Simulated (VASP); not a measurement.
Here is a VASP 6.6.1 calculation.

Contents of INCAR:

```
SYSTEM = Si2Te4S
PREC = Accurate
ENCUT = 500
EDIFF = 1E-6
ISMEAR = 0
SIGMA = 0.1
LREAL = .FALSE.
LASPH = .TRUE.
NELM = 120
ALGO = Normal
ISIF = 2
LWAVE = .FALSE.
LCHARG = .FALSE.
GGA = PE
NBANDS = 28
GGA_COMPAT = .FALSE.
```

The input KPOINTS:

```
Automatic mesh
0
G
  4 4 4
  0 0 0
```

The input POSCAR:

```
Si2Te4S
1.0
   -3.9680974035      3.9680974035      3.3108422324
    3.9680974035     -3.9680974035      3.3108422324
    3.9680974035      3.9680974035     -3.3108422324
Si Te S
2 4 1
Direct
    0.2500000000      0.7500000000      0.5000000000
    0.7500000000      0.2500000000      0.5000000000
    0.1750377074      0.3116364770      0.4866741844
    0.8249622926      0.6883635230      0.5133258156
    0.3116364770      0.8249622926      0.1365987696
    0.6883635230      0.1750377074      0.8634012304
    0.0000000000      0.0000000000      0.0000000000
```

Potentials or basis: VASP PAW PBE potentials, release 64 (Si, Te, S).

Command:

```bash
$ cat potpaw_PBE.64/Si/POTCAR potpaw_PBE.64/Te/POTCAR potpaw_PBE.64/S/POTCAR > POTCAR
$ mpirun -np 1 vasp_std > vasp.out
```

(1) Estimate the band gap on the k mesh.

(2) Predict the largest force.

(3) Estimate the pressure.

Results:

(1) zero (bands 19 and 20 overlap by 1.00 eV).

(2) 0.049 eV/Å.

(3) 0.4 GPa.

Caveat: spin-orbit coupling is left out, which moves the levels of the heavy elements.

Cost: the PBE single point behind this (7 atoms in its input) took 84 s of wall time on one MPI rank of Intel Xeon (Emerald Rapids). The host was shared, so the time is rough.
